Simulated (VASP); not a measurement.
The system is CdPd3.

```
Cd Pd
1.0
     3.99697    0.00000    0.00000
     0.00000    3.99697    0.00000
     0.00000    0.00000    3.99697
Cd Pd
1 3
Direct
  0.00000 0.00000 0.00000
  0.00000 0.50000 0.50000
  0.50000 0.00000 0.50000
  0.50000 0.50000 0.00000
```

```yaml
Program: VASP 6.6.1
Task: relaxation of volume and atoms at fixed shape
Functional: LDA
Potentials_or_basis: VASP PAW LDA potentials, release 64 (Cd_sv_GW, Pd_sv_GW)
Cutoff: 630 eV
k_mesh: 6 × 6 × 6
Occupations: gaussian, width 0.1 eV
Spin: no spin polarisation
```

At the start: pressure -9.9 GPa; volume 15.96 Å³/atom.

Q: How do energy, volume and symmetry change on relaxing?

A: Over 4 steps the energy falls by 30.6 meV/atom and the volume is 15.03 Å³/atom (-5.8 %); space group Pm-3m (No. 221, to 0.1 Å) before and after.

Step by step:
```tsv
step	energy change (eV)	largest force (eV/Å)	pressure (GPa)	volume (Å³)
1	0.0000	0.0000	-9.87	63.85
2	0.1625	0.0000	20.23	55.19
3	-0.1225	0.0000	-0.26	60.19
4	-0.1226	0.0000	-0.03	60.12
```

Final structure:
```cif
data_structure
_symmetry_space_group_name_H-M 'P 1'
_symmetry_Int_Tables_number 1
_cell_length_a 3.9175
_cell_length_b 3.9175
_cell_length_c 3.9175
_cell_angle_alpha 90.000
_cell_angle_beta 90.000
_cell_angle_gamma 90.000
_cell_volume 60.12
loop_
_atom_site_label
_atom_site_type_symbol
_atom_site_fract_x
_atom_site_fract_y
_atom_site_fract_z
_atom_site_occupancy
Cd1 Cd 0.00000 0.00000 0.00000 1
Pd1 Pd 0.00000 0.50000 0.50000 1
Pd2 Pd 0.50000 0.00000 0.50000 1
Pd3 Pd 0.50000 0.50000 0.00000 1
```

Time and hardware: the LDA cell relaxation behind this (4 atoms in its input) took 6.8 min of wall time on one MPI rank of AMD EPYC 7R43 (Zen 3). The command was `mpirun -np 1 vasp_std > vasp.out`. The host was shared, so the time is rough.
